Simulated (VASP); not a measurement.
Input of a VASP 6.6.1 run:

INCAR

```
SYSTEM = PbS
PREC = Accurate
ENCUT = 500
EDIFF = 1E-6
ISMEAR = 0
SIGMA = 0.02
LREAL = .FALSE.
LASPH = .TRUE.
NELM = 120
ALGO = Normal
ISIF = 2
LWAVE = .FALSE.
LCHARG = .FALSE.
GGA = PE
IVDW = 12
NBANDS = 17
GGA_COMPAT = .FALSE.
```

Contents of KPOINTS:

```
regular mesh
0
G
  10 10 10
  0 0 0
```

Contents of POSCAR:

```
PbS
1.0
    0.0000000000      2.9657500000      2.9657500000
    2.9657500000      0.0000000000      2.9657500000
    2.9657500000      2.9657500000      0.0000000000
Pb S
1 1
Direct
    0.0000000000      0.0000000000      0.0000000000
    0.5000000000      0.5000000000      0.5000000000
```

Potentials or basis: VASP PAW PBE potentials, release 64 (Pb_d, S).

The run is started by

```bash
$ cat potpaw_PBE.64/Pb_d/POTCAR potpaw_PBE.64/S/POTCAR > POTCAR
$ mpirun -np 1 vasp_std > vasp.out
```

Problem. What does it give for the band gap on the k mesh?

Solution. 0.36 eV.

Problem. What does it give for the pressure?

Solution. 0.0 GPa.

Caveat: spin-orbit coupling is left out, which moves the levels of the heavy elements. A k mesh can miss the band edges.

The PBE+D3(BJ) single point behind this (2 atoms in its input) needed 35 s of wall time on one MPI rank of Intel Xeon (Emerald Rapids). The host was shared with other jobs.
